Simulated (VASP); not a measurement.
The system is CaO.

```
Ca O
1.0
     0.07924    2.68598    2.68598
     2.68598    0.07924    2.68598
     2.68598    2.68598    0.07924
Ca O
1 1
Direct
  0.00205 0.00205 0.00205
  0.24795 0.24795 0.24795
```

This cell differs from its parent crystal: strain along [111] +4.6%.

Base run:

- Program: VASP 6.6.1
- Functional: PBE
- Potentials or basis: VASP PAW PBE potentials, release 64 (Ca_sv, O)
- Cutoff: 520 eV
- k mesh: 8 × 8 × 8
- Occupations: fermi-dirac, width 0.02 eV
- Spin: no spin polarisation

Its results: band gap on the k mesh 3.14 eV (least direct gap 3.66 eV); pressure -1.6 GPa; largest force 0.004 eV/Å.

Q: The run is repeated on the same cell with these changes: functional from PBE to r2SCAN; occupations from fermi-dirac, width 0.02 eV to gaussian, width 0.01 eV. What comes out?

A: Band gap on the k mesh 3.54 eV (least direct gap 4.07 eV); pressure -2.7 GPa; largest force 0.014 eV/Å.

Caveats: the structure was generated, so it needn't be the stable form of CaO; the PAW data sets were made with another functional, which shifts forces and pressure a little (at least some runs).

A k mesh can miss the band edges.

Wall-clock times with 2 atoms in the input: PBE single point, 20 s; r2SCAN single point, 1.9 min. They ran on one MPI rank of Intel Xeon Platinum 8488C (Sapphire Rapids). Launch command: `mpirun -np 1 vasp_std > vasp.out`. The times give a sense of scale, and aren't a controlled comparison. The hosts were shared, so the times are rough.
